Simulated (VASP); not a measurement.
Here is a VASP 6.6.1 calculation.

Contents of INCAR:

```
  PREC = Accurate
  ENCUT = 600
  EDIFF = 1E-6
  ISMEAR = 0
  SIGMA = 0.1
  LREAL = False
  LASPH = True
  NELM = 200
  ALGO = Normal
  ISIF = 2
  LWAVE = False
  LCHARG = False
  ISPIN = 2
  MAGMOM = 0 0 0 0 0 0 1 1 1 1 1 1 1 1 1 1 1 1 1 1 1 1
  LORBIT = 11
  GGA = PE
  NBANDS = 81
  GGA_COMPAT = False
```

Contents of KPOINTS:

```
regular mesh
0
Gamma
  2 2 6
```

File POSCAR:

```
Si3O8
1.0
    9.0114044000      0.0000000000      0.0000000000
    0.0000000000      9.0114044000      0.0000000000
    0.0000000000      0.0000000000      3.5714757600
Si O
6 16
Direct
    0.5000000000      0.5000000000      0.0000000000
    0.0000000000      0.0000000000      0.0000000000
    0.8631799800      0.6368200200      0.0000000000
    0.1368200200      0.3631799800      0.0000000000
    0.6368200200      0.1368200200      0.0000000000
    0.3631799800      0.8631799800      0.0000000000
    0.5000000000      0.5000000000      0.5000000000
    0.6815899900      0.5684100100      0.0000000000
    0.3184100100      0.4315899900      0.0000000000
    0.5684100100      0.3184100100      0.0000000000
    0.4315899900      0.6815899900      0.0000000000
    0.0000000000      0.0000000000      0.5000000000
    0.9315899900      0.8184100100      0.0000000000
    0.0684100100      0.1815899900      0.0000000000
    0.8184100100      0.0684100100      0.0000000000
    0.1815899900      0.9315899900      0.0000000000
    0.8631799800      0.6368200200      0.5000000000
    0.0000000000      0.5000000000      0.0000000000
    0.1368200200      0.3631799800      0.5000000000
    0.6368200200      0.1368200200      0.5000000000
    0.5000000000      0.0000000000      0.0000000000
    0.3631799800      0.8631799800      0.5000000000
```

Potentials or basis: VASP PAW PBE potentials, release 64 (Si, O).

Command:

```console
$ cat potpaw_PBE.64/Si/POTCAR potpaw_PBE.64/O/POTCAR > POTCAR
$ mpirun -np 1 vasp_std > vasp.out
```

(1) What does it give for the net moment?

(2) What does it give for the largest force?

(3) Estimate the pressure.

Results:

(1) 7.91 μB per cell.

(2) 2.175 eV/Å.

(3) -13.3 GPa.

Caveat: the cell stands under tension; forces of over 1 eV/Å act on the atoms, so gaps and moduli don't describe the material at rest.

Timing: the PBE single point behind this (22 atoms in its input) took 23 min (wall time) on one MPI rank of virtual AMD Turin. The host was shared with other jobs, which can slow a run.
